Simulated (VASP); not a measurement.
## Sn: single point with PBEsol

The system is Sn.

```xyz
4
Lattice="3.2352 0.0000 0.0000 -1.6176 2.8018 0.0000 0.0000 0.0000 10.6964" Properties=species:S:1:pos:R:3 pbc="T T T"
Sn    1.6176    2.8018    0.0000
Sn    1.6176    2.8018    5.3482
Sn    0.0000    1.8679    2.6741
Sn    1.6176    0.9339    8.0223
```

This isn't the form of Sn at room conditions, which is tetragonal (white tin).

| Quantity | Value |
| --- | --- |
| Program | VASP 6.6.1 |
| Task | single point |
| Functional | PBEsol |
| Potentials or basis | VASP PAW PBE potentials, release 64 (Sn_d) |
| Cutoff | 520 eV |
| k mesh | 12 × 12 × 4 |
| Occupations | fermi-dirac, width 0.1 eV |
| Spin | no spin polarisation |

```json
{
  "Pressure": "5.7 GPa",
  "Band gap on the k mesh": "zero (bands 28 and 29 overlap by 9.54 eV)"
}
```

Stress tensor (GPa, compression positive):
```
5.87 0.00 0.00
0.00 5.87 0.00
0.00 0.00 5.36
```

Levels at points of the mesh, in eV from the Fermi level:
```
           k point  band 24  band 25  band 26  band 27  band 28  band 29  band 30  band 31  band 32  band 33
(0.00, 0.00, 0.00)    -7.11    -5.29     0.97     0.97     6.62     6.62     7.45     7.45     7.60     7.60
(0.50, 0.00, 0.00)    -5.45    -4.98    -4.68    -2.10    -1.82    -0.49     0.45     2.32     3.82     3.84
(0.00, 0.00, 0.50)    -8.87    -2.83    -2.83     5.27     5.27     6.87     6.87     6.87     6.87     8.29
(0.50, 0.00, 0.50)    -6.13    -3.77    -3.77    -3.31    -3.31     1.46     1.46     2.72     2.72     2.99
```

Wall time 58 s on 1 thread of Intel(R) Xeon(R) 6975P-C (Granite Rapids), on a shared host, peak memory 0.28 GiB.

Caveat: the cell stands under pressure; the PAW data sets were made with another functional, which shifts forces and pressure a little; spin-orbit coupling is left out, which moves the levels of the heavy elements.
